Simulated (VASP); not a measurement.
## Ta6Mo: single point with PBE

Crystal: Ta6Mo.

```
CELL_PARAMETERS angstrom
-3.54162 3.54162 3.53722
3.54162 -3.54162 3.53722
3.54162 3.54162 -3.53722
ATOMIC_POSITIONS crystal
Ta 0.00000 0.66551 0.66551
Ta 0.00000 0.33449 0.33449
Ta 0.66571 0.66571 0.00000
Ta 0.33429 0.33429 0.00000
Ta 0.66551 0.00000 0.66551
Ta 0.33449 0.00000 0.33449
Mo 0.00000 0.00000 0.00000
```

The cell was generated, and may not be a known phase.

* Program: VASP 6.6.1
* Task: single point
* Functional: PBE
* Potentials or basis: VASP PAW PBE potentials, release 64 (Ta_pv, Mo_sv)
* Cutoff: 500 eV
* k mesh: 4 × 4 × 4
* Occupations: gaussian, width 0.2 eV
* Spin: no spin polarisation

* Pressure: 0.1 GPa
* Largest force: 0.033 eV/Å
* Band gap on the k mesh: zero (bands 40 and 41 overlap by 0.07 eV)

Forces in eV/Å, atoms in the order of the input:
```
Ta   0.013  0.000  0.000
Ta  -0.013  0.000  0.000
Ta   0.000  0.000 -0.033
Ta   0.000  0.000  0.033
Ta   0.000  0.013  0.000
Ta   0.000 -0.013  0.000
Mo   0.000  0.000  0.000
```

Stress tensor (GPa, compression positive):
```
0.05 0.00 0.00
0.00 0.05 0.00
0.00 0.00 0.29
```

Levels at points of the mesh, in eV from the Fermi level:
```
           k point  band 38  band 39  band 40  band 41  band 42  band 43
(0.00, 0.00, 0.00)    -0.06    -0.06    -0.05     0.46     0.47     0.47
(0.50, 0.00, 0.00)    -0.68    -0.21    -0.17    -0.02     0.17     0.78
(0.50, 0.50, 0.00)    -0.68    -0.21    -0.17    -0.02     0.17     0.77
(0.50, 0.50, 0.50)    -1.05    -1.05    -0.97     0.32     0.40     0.40
```

Wall time 2.2 min on 1 thread of Intel Xeon 8481C (shared host), peak memory 0.37 GiB.

Caveat: spin-orbit coupling is left out, which moves the levels of the heavy elements.
